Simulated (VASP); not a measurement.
Set up this calculation in VASP 6.6.1, as the native input.

- Task: single point
- Functional: PBE
- Potentials or basis: VASP PAW PBE potentials, release 64 (Ta_pv)
- Cutoff: 500 eV
- k mesh: 18 × 18 × 18
- Occupations: gaussian, width 0.1 eV
- Spin: no spin polarisation
- Dipole correction: no
- Further INCAR settings: ALGO = Normal; EDIFF = 1e-06; NBANDS = 12

The structure of Ta lies in POSCAR:

```
Ta
1.0
   -1.7076352949      1.7076352949      1.7076352949
    1.7076352949     -1.7076352949      1.7076352949
    1.7076352949      1.7076352949     -1.7076352949
Ta
1
Direct
    0.0000000000      0.0000000000      0.0000000000
```

These files were run (other wordings do the same):

INCAR

```
SYSTEM = Ta
PREC = Accurate
ENCUT = 500
EDIFF = 1E-6
ISMEAR = 0
SIGMA = 0.1
LREAL = .False.
LASPH = .True.
NELM = 120
ALGO = Normal
ISIF = 2
LWAVE = .False.
LCHARG = .False.
GGA = PE
NBANDS = 12
GGA_COMPAT = .False.
```

KPOINTS

```
regular mesh
0
Gamma
  18 18 18
  0 0 0
```

Potentials or basis: VASP PAW PBE potentials, release 64 (Ta_pv).

Launch:

```console
$ cat potpaw_PBE.64/Ta_pv/POTCAR > POTCAR
$ mpirun -np 1 vasp_std > vasp.out
```

It gave:

The pressure is -14.2 GPa. The band gap on the k mesh is zero (an odd number of electrons rules out a gap without spin polarisation).

Caveat: the cell stands under tension; spin-orbit coupling is left out, which moves the levels of the heavy elements.

Run time: 13 s on 1 thread of Intel Xeon 8481C, with other jobs on the host, peak memory 0.17 GiB.
